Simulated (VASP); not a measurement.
Here is a VASP 6.6.1 calculation.

File INCAR:

```
SYSTEM = Si11N16
ALGO = Normal
EDIFF = 1E-6
ENCUT = 520
GGA = PE
GGA_COMPAT = .False.
ISIF = 2
ISMEAR = -1
LASPH = .True.
LCHARG = .True.
LELF = .True.
LREAL = .False.
LVHAR = .True.
LWAVE = .False.
NBANDS = 81
NELECT = 128.0
NELM = 120
PREC = Accurate
SIGMA = 0.01
```

KPOINTS

```
Automatic mesh
0
Gamma
  1 1 1
  0.25 0.25 0.25
```

File POSCAR:

```
Si11N16
1.0
    7.6639217100      0.0000000000      0.0000000000
   -3.8319608600      6.6371509000      0.0000000000
    0.0000000000      0.0000000000      5.8525451500
Si N
11 16
Direct
    0.2160609424      0.8169527982      0.3718988823
    0.4129883257      0.2334283224      0.1257355528
    0.8390341095      0.6007946874      0.1268142288
    0.1780407934      0.4118381578      0.3740459824
    0.5995038310      0.7659244270      0.3796396171
    0.7684649329      0.1754658011      0.1241442793
    0.2173817323      0.8168874087      0.8761750433
    0.4128663945      0.2273208825      0.6261222948
    0.1777827758      0.4123252644      0.8731033882
    0.6001136053      0.7656911944      0.8654046864
    0.7656256390      0.1753535542      0.6245812559
    0.3356784260      0.6693210787      0.3656976487
    0.6692196888      0.3336845935      0.1281201564
    0.9733088280      0.6657603641      0.3640956106
    0.3143660349      0.9767606760      0.1244872071
    0.6659458192      0.6948446810      0.1229036225
    0.3270745320      0.2965016209      0.3747499496
    0.0335428116      0.3261652526      0.1236270685
    0.7122030840      0.0310179779      0.3694495206
    0.3365781770      0.6694859085      0.8750143517
    0.6530781620      0.3070245096      0.6290449549
    0.9758154398      0.6626320640      0.8916913695
    0.2854026753      0.9625181190      0.6247229037
    0.6600561776      0.7035053249      0.6223600001
    0.3273867200      0.2973997472      0.8769213852
    0.0345381272      0.3251553313      0.6233602487
    0.7128622891      0.0304279657      0.8784212455
```

Potentials or basis: VASP PAW PBE potentials, release 64 (Si, N).

Launch:

```bash
$ cat potpaw_PBE.64/Si/POTCAR potpaw_PBE.64/N/POTCAR > POTCAR
$ mpirun -np 1 vasp_std > vasp.out
```

Q: Estimate the largest force.

A: 0.171 eV/Å.

Forces on the atoms (eV/Å):
```
Si  -0.020 -0.049  0.039
Si  -0.059  0.108 -0.018
Si  -0.021 -0.084 -0.040
Si  -0.038  0.014  0.004
Si   0.011 -0.034  0.002
Si   0.109  0.089 -0.024
Si  -0.047 -0.058  0.042
Si  -0.035  0.078  0.002
Si  -0.029  0.020  0.000
Si   0.022 -0.073  0.048
Si   0.122  0.058 -0.039
N   -0.040  0.015  0.099
N    0.050  0.084 -0.070
N    0.091  0.053  0.051
N    0.040 -0.146 -0.026
N   -0.028  0.017  0.034
N    0.043  0.009 -0.065
N   -0.082 -0.081  0.043
N   -0.021  0.022 -0.011
N   -0.022  0.015  0.110
N   -0.028  0.000 -0.060
N    0.009  0.050 -0.163
N    0.046 -0.080 -0.037
N   -0.018  0.012 -0.005
N    0.042 -0.041 -0.045
N   -0.067 -0.085  0.044
N   -0.031  0.088  0.084
```

Caveat: the cell carries a net charge on a neutralising background, which shifts energy and pressure.

The PBE single point behind this (27 atoms in its input) took 8.2 min of wall time on one MPI rank of AMD EPYC 7R43 (Zen 3). The host was shared with other jobs, which can slow a run.
